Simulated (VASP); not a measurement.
# Mo3W (P6/mmm) in VASP: single point with PBE

Aim: the single point of Mo3W with PBE.

Everything below comes from runs of VASP 6.6.1. Logs are shortened: lines on timing, memory, paths and dates and some standing lists are left out, and cuts for length are marked.

### Step 1. The cell of the first run

It takes space group P6/mmm (No. 191, hexagonal). Conventional cell: a = 5.169 Å, b = 5.169 Å, c = 2.835 Å, α = 90.00°, β = 90.00°, γ = 120.00°. Mo (site symmetry mmm) has 6 Mo at 2.58 to 2.83 Å and 4 W at 2.95 Å within 3.4 Å. W (site symmetry 6/mmm) has 2 W at 2.83 Å and 12 Mo at 2.95 Å within 3.7 Å.

The cell was generated, and may not be a known phase.

### Step 2. Single point, PBE

INCAR reads:

```
  ALGO = Normal
  EDIFF = 1E-6
  ENCUT = 500
  GGA = PE
  GGA_COMPAT = F
  ISIF = 2
  ISMEAR = 0
  LASPH = T
  LCHARG = T
  LELF = T
  LREAL = F
  LVHAR = T
  LWAVE = F
  NBANDS = 36
  NELM = 120
  PREC = Accurate
  SIGMA = 0.2
```

KPOINTS reads:

```
k-points
0
Gamma
  5 5 4
```

POSCAR reads:

```
Mo3W
1.0
    5.1687803962      0.0000000000      0.0000000000
   -2.5843901981      4.4762951297      0.0000000000
    0.0000000000      0.0000000000      2.8349335924
Mo W
3 1
Direct
    0.5000000000      0.0000000000      0.0000000000
    0.0000000000      0.5000000000      0.0000000000
    0.5000000000      0.5000000000      0.0000000000
    0.0000000000      0.0000000000      0.5000000000
```

Potentials or basis: VASP PAW PBE potentials, release 64 (Mo_sv, W_sv).

Run with:

```
$ cat potpaw_PBE.64/Mo_sv/POTCAR potpaw_PBE.64/W_sv/POTCAR > POTCAR
$ mpirun -np 1 vasp_std > vasp.out
```

OUTCAR:

```text
EDIFF = 1E-6
   ENCUT = 500
   GGA = PE
   ISIF = 2
   ISMEAR = 0
   LASPH = T
   LREAL = F
   NELM = 120
   PREC = Accurate

 ion  position               nearest neighbor table
   1  0.500  0.000  0.000-   2 2.58   3 2.58   3 2.58   2 2.58   4 2.95   4 2.95   4 2.95   4 2.95

   2  0.000  0.500  0.000-   3 2.58   3 2.58   1 2.58   1 2.58   4 2.95   4 2.95   4 2.95   4 2.95

   3  0.500  0.500  0.000-   2 2.58   2 2.58   1 2.58   1 2.58   4 2.95   4 2.95   4 2.95   4 2.95

   4  0.000  0.000  0.500-   1 2.95   1 2.95   1 2.95   1 2.95   2 2.95   3 2.95   2 2.95   2 2.95
                             3 2.95   2 2.95   3 2.95   3 2.95

  LATTYP: Found a hexagonal cell.
 ALAT       =     5.1687803962
 C/A-ratio  =     0.5484724394

  Lattice vectors:

 A1 = (   5.1687803962,   0.0000000000,   0.0000000000)
 A2 = (  -2.5843901981,   4.4762951297,   0.0000000000)
 A3 = (   0.0000000000,   0.0000000000,   2.8349335924)

Analysis of symmetry for initial positions (statically):
=====================================================================
 Subroutine PRICEL returns:
 Original cell was already a primitive cell.

 Routine SETGRP: Setting up the symmetry group for a
 hexagonal supercell.

 Subroutine GETGRP returns: Found 24 space group operations
 (whereof 24 operations were pure point group operations)
 out of a pool of 24 trial point group operations.

The static configuration has the point symmetry D_6h.

Analysis of symmetry for dynamics (positions and initial velocities):
=====================================================================
 Subroutine PRICEL returns:
 Original cell was already a primitive cell.

 Routine SETGRP: Setting up the symmetry group for a
 hexagonal supercell.

 Subroutine GETGRP returns: Found 24 space group operations
 (whereof 24 operations were pure point group operations)
 out of a pool of 24 trial point group operations.

The dynamic configuration has the point symmetry D_6h.

 Subroutine INISYM returns: Found 24 space group operations
 (whereof 24 operations are pure point group operations),
 and found     1 'primitive' translations

----------------------------------------------------------------------------------------

                                     Primitive cell

  volume of cell :      65.5918

  direct lattice vectors                    reciprocal lattice vectors
     5.168780396  0.000000000  0.000000000     0.193469237  0.111699516  0.000000000
    -2.584390198  4.476295130  0.000000000     0.000000000  0.223399032  0.000000000
     0.000000000  0.000000000  2.834933592     0.000000000  0.000000000  0.352741949

  length of vectors
     5.168780396  5.168780396  2.834933592     0.223399032  0.223399032  0.352741949

  position of ions in fractional coordinates (direct lattice)
     0.500000000  0.000000000  0.000000000
     1.000000000  0.500000000  0.000000000
     0.500000000  0.500000000  0.000000000
     0.000000000  0.000000000  0.500000000

  ion indices of the primitive-cell ions
   primitive index   ion index
                 1           1
                 2           2
                 3           3
                 4           4

----------------------------------------------------------------------------------------

 KPOINTS: k-points

Automatic generation of k-mesh.
 Grid dimensions read from file:
 generate k-points for:    5    5    4

 Generating k-lattice:

  Cartesian coordinates                     Fractional coordinates (reciprocal lattice)
     0.038693847  0.022339903  0.000000000     0.200000000  0.000000000  0.000000000
     0.000000000  0.044679806  0.000000000     0.000000000  0.200000000  0.000000000
     0.000000000  0.000000000  0.088185487     0.000000000  0.000000000  0.250000000

  Length of vectors
     0.044679806  0.044679806  0.088185487

  Shift w.r.t. Gamma in fractional coordinates (k-lattice)
     0.000000000  0.000000000  0.000000000

 Subroutine IBZKPT returns following result:
 ===========================================

 Found     15 irreducible k-points:

 Following reciprocal coordinates:
            Coordinates               Weight
  0.000000  0.000000  0.000000      1.000000
  0.200000  0.000000  0.000000      6.000000
  0.400000  0.000000  0.000000      6.000000
  0.200000  0.200000  0.000000      6.000000
  0.400000  0.200000  0.000000      6.000000
  0.000000  0.000000  0.250000      2.000000
  0.200000  0.000000  0.250000     12.000000
  0.400000  0.000000  0.250000     12.000000
  0.200000  0.200000  0.250000     12.000000
  0.400000  0.200000  0.250000     12.000000
  0.000000  0.000000  0.500000      1.000000
  0.200000  0.000000  0.500000      6.000000
  0.400000  0.000000  0.500000      6.000000
  0.200000  0.200000  0.500000      6.000000
  0.400000  0.200000  0.500000      6.000000
   k-points           NKPTS =     15   k-points in BZ     NKDIM =     15   number of bands    NBANDS=     36
   number of dos      NEDOS =    301   number of ions     NIONS =      4
   total plane-waves  NPLWV =  38400
   dimension x,y,z NGX =    40 NGY =   40 NGZ =   24
   dimension x,y,z NGXF=    80 NGYF=   80 NGZF=   48
   ions per type =               3   1
   NGX,Y,Z   is equivalent  to a cutoff of  12.87, 12.87, 14.07 a.u.
   NGXF,Y,Z  is equivalent  to a cutoff of  25.73, 25.73, 28.15 a.u.
 SYSTEM =  unknown system
   PREC   = accura    normal or accurate (medium, high low for compatibility)
   ISTART =      0    job   : 0-new  1-cont  2-samecut
   ICHARG =      2    charge: 1-file 2-atom 10-const
   ISPIN  =      1    spin polarized calculation?
   LNONCOLLINEAR =      F non collinear calculations
   LSORBIT =      F    spin-orbit coupling
   LASPH  =      T    aspherical Exc in radial PAW
   ENCUT  =  500.0 eV  36.75 Ry    6.06 a.u.   9.42  9.42  5.17*2*pi/ulx,y,z
   NELM   =    120;   NELMIN=  2; NELMDL= -5     # of ELM steps
   EDIFF  = 0.1E-05   stopping-criterion for ELM
   LREAL  =      F    real-space projection
   EDIFFG = 0.1E-04   stopping-criterion for IOM
   NSW    =      0    number of steps for IOM
   IBRION =     -1    ionic relax: 0-MD 1-quasi-New 2-CG
   NFREE  =      0    steps in history (QN), initial steepest desc. (CG)
   ISIF   =      2    stress and relaxation
   ISYM   =      2    0-nonsym 1-usesym 2-fastsym
   POTIM  = 0.5000    time-step for ionic-motion
   TEBEG  =    0.0;   TEEND  =   0.0 temperature during run
   PSTRESS=    0.0 pullay stress
   NELECT =      56.0000    total number of electrons
   NUPDOWN=      -1.0000    fix difference up-down
   EMIN   =  10.00;   EMAX   =-10.00  energy-range for DOS
   EFERMI =   0.00;   METHOD = LEGACY
   ISMEAR =     0;   SIGMA  =   0.20  broadening in eV -4-tet -1-fermi 0-gaus
   EFERMI_NEDOS =   21; number of points for ismear=-14 and -15
   IALGO  =     38    algorithm
   IMIX   =      4    mixing-type and parameters
     AMIX     =   0.40;   BMIX     =  1.00
     AMIX_MAG =   1.60;   BMIX_MAG =  1.00
  volume/ion in A,a.u.               =      16.40       110.66
  Fermi-wavevector in a.u.,A,eV,Ry     =   1.553058  2.934854 32.817095  2.411988
  Thomas-Fermi vector in A             =   2.657344
   LORBIT       =      0    0 simple, 1 ext, 2 COOP (PROOUT), +10 PAW based schemes
   GGA     = PE    functional components
   LHFCALC =     F    Hartree Fock is set to
   AEXX    =    0.0000 exact exchange contribution
   IVDW    =     0    specifies the selected vdW correction
   LEPSILON=     F    determine dielectric tensor
   LRPA    =     F    only Hartree local field effects (RPA)
 non-spin polarized calculation
 Gauss-broadening in eV      SIGMA  =   0.20
  energy-cutoff  :      500.00
  volume of cell :       65.59
 maximum number of plane-waves:      1672
 NGX is ok and might be reduce to    40

 number of electron      56.0000011 magnetization

 Free energy of the ion-electron system (eV)
  ---------------------------------------------------
  ext. energy  EPLUGINS =         0.00000000
  ---------------------------------------------------
  free energy    TOTEN  =       -43.79733451 eV

  energy without entropy =      -43.76121980  energy(sigma->0) =      -43.77927715

 E-fermi :  11.5116     XC(G=0): -13.1487

 val. band max:       11.3894182341   @ k =   0.4000   0.2000   0.0000
 cond. band min:      11.5158356107   @ k =   0.2000   0.0000   0.5000
 fundamental gap:      0.1264173765
 Fermi energy:        11.5116363345

 k-point     1 :       0.0000    0.0000    0.0000
  band No.  band energies     occupation
      1     -62.3363      2.00000
      2     -49.5732      2.00000
      3     -49.2611      2.00000
      4     -49.2611      2.00000
      5     -26.6176      2.00000
      6     -26.6176      2.00000
[... 28 lines left out ...]
     35      14.6017      0.00000
     36      15.8324      0.00000

 k-point     2 :       0.2000    0.0000    0.0000
  band No.  band energies     occupation
      1     -62.3363      2.00000
      2     -49.5479      2.00000
      3     -49.2881      2.00000
      4     -49.2613      2.00000
      5     -26.6099      2.00000
      6     -26.5996      2.00000
[... 28 lines left out ...]
     35      14.6185      0.00000
     36      15.0468      0.00000

 k-point     3 :       0.4000    0.0000    0.0000
  band No.  band energies     occupation
      1     -62.3362      2.00000
      2     -49.4885      2.00000
      3     -49.3503      2.00000
      4     -49.2615      2.00000
      5     -26.5976      2.00000
      6     -26.5702      2.00000
[... 28 lines left out ...]
     35      13.8710      0.00000
     36      13.9964      0.00000
[... 391 lines left out ...]
 k-point    14 :       0.2000    0.2000    0.5000
  band No.  band energies     occupation
      1     -62.2986      2.00000
      2     -49.4280      2.00000
      3     -49.2626      2.00000
      4     -49.1906      2.00000
      5     -26.7744      2.00000
      6     -26.5108      2.00000
[... 28 lines left out ...]
     35      15.1645      0.00000
     36      15.9397      0.00000

 k-point    15 :       0.4000    0.2000    0.5000
  band No.  band energies     occupation
      1     -62.2986      2.00000
      2     -49.3774      2.00000
      3     -49.3144      2.00000
      4     -49.1907      2.00000
      5     -26.7807      2.00000
      6     -26.5145      2.00000
[... 28 lines left out ...]
     35      15.6544      0.00000
     36      15.7388      0.00000

------------------------ aborting loop because EDIFF is reached ----------------------------------------

  FORCE on cell =-STRESS in cart. coord.  units (eV):
  Direction    XX          YY          ZZ          XY          YZ          ZX
  --------------------------------------------------------------------------------------
  -------------------------------------------------------------------------------------
  Total        0.2461661      0.2461661      0.3075376      0.0000000      0.0000000      0.0000000
  in kB        6.0129725      6.0129725      7.5120612      0.0000000      0.0000000      0.0000000
  external PRESSURE =       6.5126687 kB  Pullay stress =       0.0000000 kB

 VOLUME and BASIS-vectors are now :
 -----------------------------------------------------------------------------
  energy-cutoff  :      500.00
  volume of cell :       65.59
      direct lattice vectors                 reciprocal lattice vectors
     5.168780396  0.000000000  0.000000000     0.193469237  0.111699516  0.000000000
    -2.584390198  4.476295130  0.000000000     0.000000000  0.223399032  0.000000000
     0.000000000  0.000000000  2.834933592     0.000000000  0.000000000  0.352741949

 POSITION                                       TOTAL-FORCE (eV/Angst)
 -----------------------------------------------------------------------------------
      2.58439      0.00000      0.00000         0.000000      0.000000      0.000000
     -1.29220      2.23815      0.00000         0.000000      0.000000      0.000000
      1.29220      2.23815      0.00000        -0.000000      0.000000      0.000000
      0.00000      0.00000      1.41747         0.000000      0.000000      0.000000
 -----------------------------------------------------------------------------------
    total drift:                               -0.000000      0.000000     -0.000000

  FREE ENERGIE OF THE ION-ELECTRON SYSTEM (eV)
  ---------------------------------------------------
  free  energy   TOTEN  =       -43.7973345075 eV

  energy  without entropy=      -43.7612198013  energy(sigma->0) =      -43.77927715
```

Wall time 60 s (1 thread of Intel Xeon 8481C, shared host); peak memory 0.19 GiB.

Results:

* Free energy: -43.7973 eV
* Pressure: 0.7 GPa
* Band gap on the k mesh: zero (bands 28 and 29 overlap by 1.08 eV)

Levels at points of the mesh, in eV from the Fermi level:
| k point | band 24 | band 25 | band 26 | band 27 | band 28 | band 29 | band 30 | band 31 | band 32 | band 33 |
| --- | --- | --- | --- | --- | --- | --- | --- | --- | --- | --- |
| (0.00, 0.00, 0.00) | -1.14 | -0.89 | -0.89 | -0.77 | 0.18 | 0.18 | 1.51 | 1.51 | 1.74 | 2.85 |
| (0.00, 0.00, 0.50) | -2.63 | -2.13 | -2.13 | -0.38 | -0.38 | 0.60 | 1.65 | 1.65 | 1.97 | 1.97 |

Caveat: the k points lie up to 0.55 Å⁻¹ apart, too coarse for converged energies and pressures of a metal; spin-orbit coupling is left out, which moves the levels of the heavy elements.

The gap in the log of VASP goes by the Fermi energy; the results here count the filled bands.